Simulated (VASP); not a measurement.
Here is a VASP 6.6.1 calculation.

File INCAR:

```
SYSTEM = Ru8N
PREC     = Accurate       ! precision mode
ENCUT    = 520            ! plane-wave cutoff, eV
EDIFF    = 1E-6           ! SCF threshold, eV
ISMEAR   = 0              ! smearing method
SIGMA    = 0.1            ! smearing width, eV
LREAL    = .False.        ! projectors in reciprocal space
LASPH    = .True.         ! aspherical terms in the spheres
NELM     = 120            ! most SCF steps
ALGO     = Normal         ! electronic algorithm
ISIF     = 2              ! what is computed and relaxed
LWAVE    = .False.        ! write WAVECAR
LCHARG   = .False.        ! write CHGCAR
LDIPOL   = .True.       
IDIPOL   = 3            
DIPOL    = 0.5 0.5 0.317
GGA      = PE             ! functional
IVDW     = 12             ! dispersion correction
NBANDS   = 132            ! bands
GGA_COMPAT= .False.      
NELMDL   = -8
```

The input KPOINTS:

```
Automatic mesh
0
Gamma
  6 6 1
  0 0 0
```

Contents of POSCAR:

```
Ru8N
1.0
    5.3951895594      0.0000000000      0.0000000000
   -2.6975947797      4.6723712167      0.0000000000
    0.0000000000      0.0000000000     25.0383144398
Ru N
16 2
Direct
    0.3333333333      0.1666666667      0.1597551628
    0.3333333333      0.6666666667      0.1597551628
    0.8333333333      0.1666666667      0.1597551628
    0.8333333333      0.6666666667      0.1597551628
    0.1666666667      0.3333333333      0.2449409688
    0.1666666667      0.8333333333      0.2449409688
    0.6666666667      0.3333333333      0.2449409688
    0.6666666667      0.8333333333      0.2449409688
    0.3333333333      0.1666666667      0.3299719610
    0.3333333333      0.6666666667      0.3299719610
    0.8333333333      0.1666666667      0.3299719610
    0.8333333333      0.6666666667      0.3299719610
    0.1666666667      0.3333333333      0.4128997766
    0.1666666667      0.8333333333      0.4128997766
    0.6666666667      0.3333333333      0.4128997766
    0.6666666667      0.8333333333      0.4128997766
    0.2500000000      0.5000000000      0.5327161488
    0.2500000000      0.5000000000      0.5766488185
```

Potentials or basis: VASP PAW PBE potentials, release 64 (Ru_pv, N).

Run with:

```console
$ cat potpaw_PBE.64/Ru_pv/POTCAR potpaw_PBE.64/N/POTCAR > POTCAR
$ mpirun -np 1 vasp_std > vasp.out
```

Task: What does it give for the largest force?

Result: 2.270 eV/Å.

Task: Estimate the dispersion energy per atom.

Result: -0.421 eV.

Forces in eV/Å, atoms in the order of the input:
```
Ru   0.016  0.002  0.512
Ru   0.000  0.006  0.532
Ru  -0.016  0.002  0.512
Ru   0.000 -0.012  0.508
Ru   0.000 -0.005 -0.521
Ru  -0.010 -0.001 -0.537
Ru   0.000  0.015 -0.522
Ru   0.010 -0.001 -0.537
Ru   0.059 -0.028  0.063
Ru   0.000  0.067 -0.066
Ru  -0.059 -0.028  0.063
Ru   0.000 -0.019 -0.074
Ru   0.000 -0.004  0.144
Ru  -0.057  0.052 -0.048
Ru   0.000 -0.011 -0.024
Ru   0.057  0.052 -0.048
N    0.000 -0.120 -2.227
N    0.000  0.033  2.270
```

Caveat: the standard files for N, O and F lose accuracy on very short bonds.

Timing: the PBE+D3(BJ) single point behind this (18 atoms in its input) took 2 h (wall time) on one MPI rank of virtual AMD Turin. The host was shared with other jobs, which can slow a run.
